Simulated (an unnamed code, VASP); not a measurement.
**ReP: VASP beside the unnamed code**

```
Re P
1.0
     0.00000    2.45798    2.45798
     2.45798    0.00000    2.45798
     2.45798    2.45798    0.00000
Re P
1 1
Direct
  0.50000 0.50000 0.50000
  0.00000 0.00000 0.00000
```

Alike in both runs: task single point; functional PBE; k mesh 12 × 12 × 12; occupations gaussian, width 0.05 eV; no spin polarisation.

```csv
,VASP,unnamed code
version,VASP 6.6.1,unnamed code
potentials or method,"VASP PAW PBE potentials, release 64 (Re, P)","scalar-relativistic, plane waves, PAW"
plane-wave cutoff (eV),600,420
valence electrons in the cell,12,20
```

The unnamed code gave:

```
pressure (GPa) : 0.0
```

Q: What did VASP give for the same quantities?

A: Pressure (GPa): 0.9.

With one functional, cell and mesh, what is left measures potentials, basis and numerics. VASP's potentials hold 12 valence electrons a cell and the unnamed code's 20, so a difference there can come from the potentials and not from the codes.

Spin-orbit coupling is off throughout.

Time and hardware:

|  | VASP | unnamed code |
| --- | --- | --- |
| wall time | not given | 0.73 s |
| run on | 1 core | 2 threads |
| processor | Intel Xeon 8259CL | Arm Neoverse V2 |
| launch command | `mpirun -np 1 vasp_std > vasp.out` | `dft run input.yaml --threads 2 --pin off --max-ram 2662MiB --backend cpu --events-out ev --progress --plain --runs-dir out` |

Each time is that of a single run on a host shared with other jobs, which can slow it. A run may also have computed things that aren't shown. The unnamed code was a development build. These times show the scale of the cost.
